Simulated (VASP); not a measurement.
# Ir (P6_3/mmc) in VASP: further runs

Runs on Ir. Level: PBEsol. Tasks: single point, relaxation of cell and atoms.

All numbers are computed with VASP 6.6.1; they aren't measurements. Logs are shortened: lines on timing, memory, paths and dates and some standing lists are left out, and cuts for length are marked.

### Step 1. The cell of the first run

It takes space group P6_3/mmc (No. 194, hexagonal). Conventional cell: a = 2.694 Å, b = 2.694 Å, c = 4.383 Å, α = 90.00°, β = 90.00°, γ = 120.00°. Ir (site symmetry -6m2) has 12 Ir at 2.69 Å within 3.5 Å.

This isn't the form of Ir at room conditions, which is fcc.

### Step 2. Single point, PBEsol

INCAR

```
SYSTEM = Ir
ALGO = Normal
EDIFF = 1E-6
ENCUT = 500
GGA = PS
GGA_COMPAT = .FALSE.
ISIF = 2
ISMEAR = -1
LASPH = .TRUE.
LCHARG = .FALSE.
LREAL = .FALSE.
LWAVE = .FALSE.
NBANDS = 16
NELM = 120
PREC = Accurate
SIGMA = 0.05
```

KPOINTS

```
k-points
0
G
  13 13 7
  0 0 0
```

POSCAR

```
Ir
1.0
    2.6942015489      0.0000000000      0.0000000000
   -1.3471007744      2.3332469842      0.0000000000
    0.0000000000      0.0000000000      4.3827705698
Ir
2
Direct
    0.6666666667      0.3333333333      0.7500000000
    0.3333333333      0.6666666667      0.2500000000
```

Potentials or basis: VASP PAW PBE potentials, release 64 (Ir).

Run with:

```
$ cat potpaw_PBE.64/Ir/POTCAR > POTCAR
$ mpirun -np 1 vasp_std > vasp.out
```

OUTCAR:

```text
SYSTEM = Ir
   EDIFF = 1E-6
   ENCUT = 500
   GGA = PS
   ISIF = 2
   ISMEAR = -1
   LASPH = .TRUE.
   LREAL = .FALSE.
   NELM = 120
   PREC = Accurate

 ion  position               nearest neighbor table
   1  0.667  0.333  0.750-   2 2.69   2 2.69   2 2.69   2 2.69   2 2.69   2 2.69
   2  0.333  0.667  0.250-   1 2.69   1 2.69   1 2.69   1 2.69   1 2.69   1 2.69

  LATTYP: Found a hexagonal cell.
 ALAT       =     2.6942015489
 C/A-ratio  =     1.6267419086

  Lattice vectors:

 A1 = (   2.6942015489,   0.0000000000,   0.0000000000)
 A2 = (  -1.3471007744,   2.3332469842,   0.0000000000)
 A3 = (   0.0000000000,   0.0000000000,   4.3827705698)

Analysis of symmetry for initial positions (statically):
=====================================================================
 Subroutine PRICEL returns:
 Original cell was already a primitive cell.

 Routine SETGRP: Setting up the symmetry group for a
 hexagonal supercell.

 Subroutine GETGRP returns: Found 24 space group operations
 (whereof 12 operations were pure point group operations)
 out of a pool of 24 trial point group operations.

The static configuration has the point symmetry D_3d.
 The point group associated with its full space group is D_6h.

Analysis of symmetry for dynamics (positions and initial velocities):
=====================================================================
 Subroutine PRICEL returns:
 Original cell was already a primitive cell.

 Routine SETGRP: Setting up the symmetry group for a
 hexagonal supercell.

 Subroutine GETGRP returns: Found 24 space group operations
 (whereof 12 operations were pure point group operations)
 out of a pool of 24 trial point group operations.

The dynamic configuration has the point symmetry D_3d.
 The point group associated with its full space group is D_6h.

 Subroutine INISYM returns: Found 24 space group operations
 (whereof 12 operations are pure point group operations),
 and found     1 'primitive' translations

----------------------------------------------------------------------------------------

                                     Primitive cell

  volume of cell :      27.5511

  direct lattice vectors                    reciprocal lattice vectors
     2.694201549  0.000000000  0.000000000     0.371167480  0.214293645  0.000000000
    -1.347100774  2.333246984  0.000000000     0.000000000  0.428587289  0.000000000
     0.000000000  0.000000000  4.382770570     0.000000000  0.000000000  0.228166176

  length of vectors
     2.694201549  2.694201549  4.382770570     0.428587289  0.428587289  0.228166176

  position of ions in fractional coordinates (direct lattice)
     0.666666667  0.333333333  0.750000000
     0.333333333  0.666666667  0.250000000

  ion indices of the primitive-cell ions
   primitive index   ion index
                 1           1
                 2           2

----------------------------------------------------------------------------------------

 KPOINTS: k-points

Automatic generation of k-mesh.
 Grid dimensions read from file:
 generate k-points for:   13   13    7

 Generating k-lattice:

  Cartesian coordinates                     Fractional coordinates (reciprocal lattice)
     0.028551345  0.016484127  0.000000000     0.076923077  0.000000000  0.000000000
     0.000000000  0.032968253  0.000000000     0.000000000  0.076923077  0.000000000
     0.000000000  0.000000000  0.032595168     0.000000000  0.000000000  0.142857143

  Length of vectors
     0.032968253  0.032968253  0.032595168

  Shift w.r.t. Gamma in fractional coordinates (k-lattice)
     0.000000000  0.000000000  0.000000000

 Subroutine IBZKPT returns following result:
 ===========================================

 Found     84 irreducible k-points:

 Following reciprocal coordinates:
            Coordinates               Weight
  0.000000  0.000000  0.000000      1.000000
  0.076923 -0.000000  0.000000      6.000000
  0.153846 -0.000000  0.000000      6.000000
  0.230769  0.000000  0.000000      6.000000
  0.307692 -0.000000  0.000000      6.000000
  0.384615  0.000000  0.000000      6.000000
[... 16 lines left out ...]
  0.076923 -0.000000  0.142857     12.000000
  0.153846 -0.000000  0.142857     12.000000
 [... further k-points ...]
   k-points           NKPTS =     84   k-points in BZ     NKDIM =     84   number of bands    NBANDS=     16
   number of dos      NEDOS =    301   number of ions     NIONS =      2
   total plane-waves  NPLWV =  12800
   dimension x,y,z NGX =    20 NGY =   20 NGZ =   32
   dimension x,y,z NGXF=    40 NGYF=   40 NGZF=   64
   ions per type =               2
   NGX,Y,Z   is equivalent  to a cutoff of  12.34, 12.34, 12.14 a.u.
   NGXF,Y,Z  is equivalent  to a cutoff of  24.68, 24.68, 24.28 a.u.
 SYSTEM =  Ir
   PREC   = accura    normal or accurate (medium, high low for compatibility)
   ISTART =      0    job   : 0-new  1-cont  2-samecut
   ICHARG =      2    charge: 1-file 2-atom 10-const
   ISPIN  =      1    spin polarized calculation?
   LNONCOLLINEAR =      F non collinear calculations
   LSORBIT =      F    spin-orbit coupling
   LASPH  =      T    aspherical Exc in radial PAW
   ENCUT  =  500.0 eV  36.75 Ry    6.06 a.u.   4.91  4.91  7.99*2*pi/ulx,y,z
   NELM   =    120;   NELMIN=  2; NELMDL= -5     # of ELM steps
   EDIFF  = 0.1E-05   stopping-criterion for ELM
   LREAL  =      F    real-space projection
   EDIFFG = 0.1E-04   stopping-criterion for IOM
   NSW    =      0    number of steps for IOM
   IBRION =     -1    ionic relax: 0-MD 1-quasi-New 2-CG
   NFREE  =      0    steps in history (QN), initial steepest desc. (CG)
   ISIF   =      2    stress and relaxation
   ISYM   =      2    0-nonsym 1-usesym 2-fastsym
   POTIM  = 0.5000    time-step for ionic-motion
   TEBEG  =    0.0;   TEEND  =   0.0 temperature during run
   PSTRESS=    0.0 pullay stress
   NELECT =      18.0000    total number of electrons
   NUPDOWN=      -1.0000    fix difference up-down
   EMIN   =  10.00;   EMAX   =-10.00  energy-range for DOS
   EFERMI =   0.00;   METHOD = LEGACY
   ISMEAR =    -1;   SIGMA  =   0.05  broadening in eV -4-tet -1-fermi 0-gaus
   EFERMI_NEDOS =   21; number of points for ismear=-14 and -15
   IALGO  =     38    algorithm
   IMIX   =      4    mixing-type and parameters
     AMIX     =   0.40;   BMIX     =  1.00
[... 39 lines left out ...]
      3       6.6699      2.00000
      4       6.8069      2.00000
      5       6.8069      2.00000
      6       7.4949      2.00000
[... 8 lines left out ...]
     15      27.1900      0.00000
     16      28.3595      0.00000

 k-point     2 :       0.0769   -0.0000    0.0000
  band No.  band energies     occupation
      1      -0.5276      2.00000
      2       2.5121      2.00000
      3       6.3178      2.00000
      4       7.0113      2.00000
      5       7.1035      2.00000
      6       7.3669      2.00000
[... 8 lines left out ...]
     15      27.5088      0.00000
     16      28.7514      0.00000

 k-point     3 :       0.1538   -0.0000    0.0000
  band No.  band energies     occupation
      1       0.1507      2.00000
      2       3.0646      2.00000
      3       5.8424      2.00000
      4       6.8923      2.00000
      5       6.9716      2.00000
      6       7.6078      2.00000
[... 8 lines left out ...]
     15      28.1240      0.00000
     16      28.9742      0.00000

 k-point     4 :       0.2308    0.0000    0.0000
  band No.  band energies     occupation
      1       1.1329      2.00000
      2       3.5595      2.00000
      3       5.6268      2.00000
      4       5.6626      2.00000
      5       6.6685      2.00000
      6       7.4124      2.00000
[... 8 lines left out ...]
     15      27.1762      0.00000
     16      27.6892      0.00000

 k-point     5 :       0.3077   -0.0000    0.0000
  band No.  band energies     occupation
      1       2.1332      2.00000
      2       3.4878      2.00000
      3       4.6743      2.00000
      4       5.9391      2.00000
      5       6.8221      2.00000
      6       7.0103      2.00000
[... 8 lines left out ...]
     15      25.5946      0.00000
     16      25.8969      0.00000

 k-point     6 :       0.3846    0.0000    0.0000
  band No.  band energies     occupation
      1       2.7604      2.00000
      2       3.1895      2.00000
      3       3.9910      2.00000
      4       6.4753      2.00000
      5       6.7122      2.00000
      6       7.2444      2.00000
[... 8 lines left out ...]
     15      23.7675      0.00000
     16      24.9869      0.00000

 k-point     7 :       0.4615    0.0000    0.0000
  band No.  band energies     occupation
      1       2.8946      2.00000
      2       3.0659      2.00000
      3       3.6424      2.00000
      4       6.5548      2.00000
      5       7.0929      2.00000
      6       7.0969      2.00000
[... 8 lines left out ...]
     15      22.6154      0.00000
     16      22.8116      0.00000

 k-point     8 :       0.0769    0.0769    0.0000
  band No.  band energies     occupation
      1      -0.0671      2.00000
      2       2.9054      2.00000
      3       5.9403      2.00000
      4       7.1272      2.00000
      5       7.3217      2.00000
      6       7.3959      2.00000
[... 8 lines left out ...]
     15      28.0728      0.00000
     16      29.0393      0.00000

 k-point     9 :       0.1538    0.0769    0.0000
  band No.  band energies     occupation
      1       0.7784      2.00000
      2       3.5130      2.00000
      3       5.4969      2.00000
      4       6.1463      2.00000
      5       6.8023      2.00000
      6       7.3002      2.00000
[... 8 lines left out ...]
     15      27.3740      0.00000
     16      28.0420      0.00000
[... 172 lines left out ...]
 k-point    19 :       0.3077    0.2308    0.0000
  band No.  band energies     occupation
      1       3.7823      2.00000
      2       4.1131      2.00000
      3       4.4267      2.00000
      4       5.5015      2.00000
      5       6.1672      2.00000
      6       6.9484      2.00000
[... 8 lines left out ...]
     15      22.8990      0.00000
     16      25.6868      0.00000

 k-point    20 :       0.3846    0.2308    0.0000
  band No.  band energies     occupation
      1       3.6754      2.00000
      2       4.2640      2.00000
      3       4.2732      2.00000
      4       5.8930      2.00000
      5       6.2491      2.00000
      6       6.7164      2.00000
[... 8 lines left out ...]
     15      23.7742      0.00000
     16      24.3842      0.00000

 k-point    21 :       0.3077    0.3077    0.0000
  band No.  band energies     occupation
      1       3.6807      2.00000
      2       4.5385      2.00000
      3       4.7785      2.00000
      4       5.4524      2.00000
      5       6.2574      2.00000
      6       6.5799      2.00000
[... 8 lines left out ...]
     15      24.6327      0.00000
     16      25.1381      0.00000

 k-point    22 :       0.0000    0.0000    0.1429
  band No.  band energies     occupation
      1      -0.5319      2.00000
      2       2.3125      2.00000
      3       6.5603      2.00000
      4       6.7106      2.00000
      5       6.7106      2.00000
      6       7.3735      2.00000
[... 8 lines left out ...]
     15      27.6896      0.00000
     16      28.0841      0.00000

 k-point    23 :       0.0769   -0.0000    0.1429
  band No.  band energies     occupation
      1      -0.2967      2.00000
      2       2.5336      2.00000
      3       6.3138      2.00000
      4       6.8292      2.00000
      5       6.8919      2.00000
      6       7.1258      2.00000
[... 8 lines left out ...]
     15      28.0190      0.00000
     16      28.3717      0.00000

 k-point    24 :       0.1538   -0.0000    0.1429
  band No.  band energies     occupation
      1       0.3650      2.00000
      2       3.1084      2.00000
      3       5.8876      2.00000
      4       6.3737      2.00000
      5       6.8159      2.00000
      6       7.3379      2.00000
[... 8 lines left out ...]
     15      27.9801      0.00000
     16      28.5898      0.00000

 [... further k-points ...]

------------------------ aborting loop because EDIFF is reached ----------------------------------------

  FORCE on cell =-STRESS in cart. coord.  units (eV):
  Direction    XX          YY          ZZ          XY          YZ          ZX
  --------------------------------------------------------------------------------------
  -------------------------------------------------------------------------------------
  Total        1.9164530      1.9164530      1.9220227      0.0000000     -0.0000000      0.0000000
  in kB      111.4472141    111.4472141    111.7711124      0.0000000     -0.0000000      0.0000000
  external PRESSURE =     111.5551802 kB  Pullay stress =       0.0000000 kB

 VOLUME and BASIS-vectors are now :
 -----------------------------------------------------------------------------
  energy-cutoff  :      500.00
  volume of cell :       27.55
      direct lattice vectors                 reciprocal lattice vectors
     2.694201549  0.000000000  0.000000000     0.371167480  0.214293645  0.000000000
    -1.347100774  2.333246984  0.000000000     0.000000000  0.428587289  0.000000000
     0.000000000  0.000000000  4.382770570     0.000000000  0.000000000  0.228166176

 POSITION                                       TOTAL-FORCE (eV/Angst)
 -----------------------------------------------------------------------------------
      1.34710      0.77775      3.28708         0.000000     -0.000000      0.000000
     -0.00000      1.55550      1.09569        -0.000000      0.000000      0.000000
 -----------------------------------------------------------------------------------
    total drift:                               -0.000000      0.000000     -0.000000

  FREE ENERGIE OF THE ION-ELECTRON SYSTEM (eV)
  ---------------------------------------------------
  free  energy   TOTEN  =       -19.4567647269 eV

  energy  without entropy=      -19.4350032670  energy(sigma->0) =      -19.44588400
```

Wall time 22 s (1 thread of Intel Xeon (Emerald Rapids), shared host); peak memory 0.16 GiB.

What came out:

| Item | Value |
| --- | --- |
| Free energy | -19.4568 eV |
| Pressure | 11.2 GPa |
| Band gap on the k mesh | zero (bands 9 and 10 overlap by 3.57 eV) |

Caveat: the cell stands under pressure; the PAW data sets were made with another functional, which shifts forces and pressure a little; spin-orbit coupling is left out, which moves the levels of the heavy elements.

### Step 3. Single point, PBEsol

This run uses another cell than the first one, of 14.12 Å³/atom.

INCAR

```
ALGO = Normal
EDIFF = 1E-6
ENCUT = 500
GGA = PS
GGA_COMPAT = False
ISIF = 2
ISMEAR = -1
LASPH = True
LCHARG = True
LELF = True
LREAL = False
LVHAR = True
LWAVE = False
NBANDS = 16
NELM = 120
PREC = Accurate
SIGMA = 0.05
```

KPOINTS

```
k-points
0
Gamma
  13 13 7
```

POSCAR

```
Ir
1.0
    2.7170059168      0.0000000000      0.0000000000
   -1.3585029584      2.3529961462      0.0000000000
    0.0000000000      0.0000000000      4.4167592247
Ir
2
Direct
    0.6666666667      0.3333333333      0.7500000000
    0.3333333333      0.6666666667      0.2500000000
```

Potentials or basis: VASP PAW PBE potentials, release 64 (Ir).

Run with:

```
$ cat potpaw_PBE.64/Ir/POTCAR > POTCAR
$ mpirun -np 1 vasp_std > vasp.out
```

Wall time 26 s (1 thread of Intel Xeon 8481C, shared host); peak memory 0.16 GiB.

The run converged. Its results:

```
Free energy            : -19.4825 eV
Pressure               : 0.9 GPa
Band gap on the k mesh : zero (bands 9 and 10 overlap by 3.43 eV)
```

Levels at points of the mesh, in eV from the Fermi level:
| k point | band 5 | band 6 | band 7 | band 8 | band 9 | band 10 | band 11 | band 12 | band 13 | band 14 |
| --- | --- | --- | --- | --- | --- | --- | --- | --- | --- | --- |
| (0.00, 0.00, 0.00) | -3.91 | -3.25 | -3.25 | -2.41 | -2.41 | -0.94 | 0.26 | 0.26 | 7.01 | 14.20 |

Caveat: the PAW data sets were made with another functional, which shifts forces and pressure a little; spin-orbit coupling is left out, which moves the levels of the heavy elements.

### Step 4. Relaxation of cell and atoms, PBEsol, target pressure 2 GPa, at which the enthalpy is minimised

This run uses another cell than the first one, of 14.63 Å³/atom.

INCAR

```
PREC = Accurate ; ENCUT = 500
EDIFF = 1E-7 ; ISMEAR = -1
SIGMA = 0.05 ; LREAL = False
LASPH = True ; NELM = 120
ALGO = Normal ; ISIF = 3
LWAVE = False ; LCHARG = False
GGA = PS ; IBRION = 2
NSW = 80 ; EDIFFG = -0.05
PSTRESS = 20.0 ; GGA_COMPAT = False
NELMIN = 4
```

KPOINTS

```
regular mesh
0
Gamma
  13 13 7
```

POSCAR

```
Ir
1.0
    2.7513800000      0.0000000000      0.0000000000
   -1.3756900000      2.3827600000      0.0000000000
    0.0000000000      0.0000000000      4.4622900000
Ir
2
Direct
    0.6666666667      0.3333333333      0.7500000000
    0.3333333333      0.6666666667      0.2500000000
```

Run with:

```
$ cat potpaw_PBE.64/Ir/POTCAR > POTCAR
$ mpirun -np 1 vasp_std > vasp.out
```

It took 62 s on 1 thread of Intel Xeon (Emerald Rapids), shared host; peak memory 0.17 GiB.

The run converged. Its results:

```yaml
Free_energy: -19.4825 eV
Relaxed_volume: 14.09 Å³/atom
Relaxed_cell: a = 2.717 Å, b = 2.717 Å, c = 4.408 Å, α = 90.00°, β = 90.00°, γ = 120.00°
Space_group_after_relaxing_to_0.1_Å: P6_3/mmc (No. 194)
Energy_change_on_relaxing_the_run_minimises_the_enthalpy: -17.5 meV/atom
Ionic_steps: 4
Pressure_after_relaxing: 1.8 GPa
Band_gap_on_the_k_mesh: zero (bands 9 and 10 overlap by 3.45 eV)
```

Stress tensor (GPa, compression positive):
```
1.54 0.00 0.00
0.00 1.54 0.00
0.00 0.00 2.29
```

The path:
```
step  energy change (eV)  largest force (eV/Å)  pressure (GPa)  volume (Å³)
   1              0.0000                0.0000          -11.68        29.25
   2              0.9033                0.0000           87.09        24.28
   3             -0.0356                0.0000            1.01        28.23
   4             -0.0351                0.0000            1.79        28.18
```

Final structure:
```
CELL_PARAMETERS angstrom
2.71687 0.00000 0.00000
-1.35843 2.35287 0.00000
0.00000 0.00000 4.40793
ATOMIC_POSITIONS crystal
Ir 0.66667 0.33333 0.75000
Ir 0.33333 0.66667 0.25000
```

Levels at points of the mesh, in eV from the Fermi level:
| k point | band 5 | band 6 | band 7 | band 8 | band 9 | band 10 | band 11 | band 12 | band 13 |
| --- | --- | --- | --- | --- | --- | --- | --- | --- | --- |
| (0.00, 0.00, 0.00) | -3.93 | -3.26 | -3.26 | -2.43 | -2.43 | -0.93 | 0.25 | 0.25 | 7.05 |

Caveat: the cell is relaxed towards a set pressure, so the run minimises the enthalpy, not the energy; the PAW data sets were made with another functional, which shifts forces and pressure a little; spin-orbit coupling is left out, which moves the levels of the heavy elements.

### Step 5. The runs side by side

```csv
task,cell,gap on the mesh (eV),pressure (GPa)
single point,"a = 2.694, b = 2.694, c = 4.383 Å, angles 90.0, 90.0, 120.0°, 2 atoms",none,11.2
single point,"a = 2.717, b = 2.717, c = 4.417 Å, angles 90.0, 90.0, 120.0°, 2 atoms",none,0.9
relaxation of cell and atoms,"relaxed to 2 GPa from a = 2.751, b = 2.751, c = 4.462 Å, angles 90.0, 90.0, 120.0°, 2 atoms",none,1.8
```

Alike in all rows: level PBEsol; potentials or basis VASP PAW PBE potentials, release 64 (Ir); no spin polarisation; k mesh 13 × 13 × 7; cutoff (eV) 500; smearing fermi-dirac 0.05 eV.

Caveats: the PAW data sets were made with another functional, which shifts forces and pressure a little; spin-orbit coupling is left out, which moves the levels of the heavy elements; the cell stands under pressure (at least some runs); the cell is relaxed towards a set pressure, so the run minimises the enthalpy, not the energy (at least some runs).

Absolute energies hang on the potentials; compare differences alone.
